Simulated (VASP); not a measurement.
A run of VASP 6.6.1 is set up as follows.

Contents of INCAR:

```
ALGO = Normal
EDIFF = 1E-6
ENCUT = 600
GGA = CA
GGA_COMPAT = False
ISIF = 2
ISMEAR = -1
LASPH = True
LCHARG = False
LREAL = False
LWAVE = False
NBANDS = 14
NELM = 120
PREC = Accurate
SIGMA = 0.1
```

Contents of KPOINTS:

```
k-points
0
Gamma
  11 11 11
```

The input POSCAR:

```
HfN
1.0
    3.1904660000      0.0000000000      0.0000000000
    1.5952330000      2.7630246059      0.0000000000
    1.5952330000      0.9210082020      2.6050045806
Hf N
1 1
Direct
    0.0000000000      0.0000000000      0.0000000000
    0.5000000000      0.5000000000      0.5000000000
```

Potentials or basis: VASP PAW LDA potentials, release 64 (Hf_pv, N).

Run with:

```bash
$ cat potpaw_LDA.64/Hf_pv/POTCAR potpaw_LDA.64/N/POTCAR > POTCAR
$ mpirun -np 1 vasp_std > vasp.out
```

Estimate the pressure.

-9.5 GPa.

What does it give for the band gap on the k mesh?

Zero (an odd number of electrons rules out a gap without spin polarisation).

Caveat: the cell stands under tension; spin-orbit coupling is left out, which moves the levels of the heavy elements; an odd number of electrons without spin polarisation forces a metal; a magnetic or distorted state may lie lower.

The LDA single point behind this (2 atoms in its input) took 31 s of wall time on one MPI rank of Intel Xeon 8481C. The host was shared with other jobs.
